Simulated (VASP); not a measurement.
Runs of VASP 6.6.1 on Na. The structure is that of space group Im-3m (No. 229), or close to it. The cells are those of the table. 

```tsv
cell	gap on the mesh (eV)	pressure (GPa)
a = 3.692 Å, angles 109.2, 109.2, 110.0°, 1 atom	none	(a)
a = 3.692 Å, angles 110.0°, 1 atom	none	-0.2
a = 3.705 Å, angles 110.3°, 1 atom	none	-0.2
a = 3.680 Å, angles 109.7°, 1 atom	none	-0.2
a = 3.619 Å, angles 110.0, 110.0, 108.4°, 1 atom	none	0.1
```

Alike in all rows: task single point; level PBE; potentials or basis VASP PAW PBE potentials, release 64 (Na_pv); no spin polarisation; k mesh 12 × 12 × 12; cutoff (eV) 520; smearing fermi-dirac 0.05 eV.

Problem. Estimate the missing entries.

Solution. (a) -0.4.

A gap of «none» marks levels without a gap at the run's occupations.

Timing: 5 timed runs behind this (PBE single point) needed 25 to 37 s of wall time each (median 32 s), on one MPI rank of Intel Xeon Platinum 8488C (Sapphire Rapids). The hosts were shared with other jobs, which can slow a run.
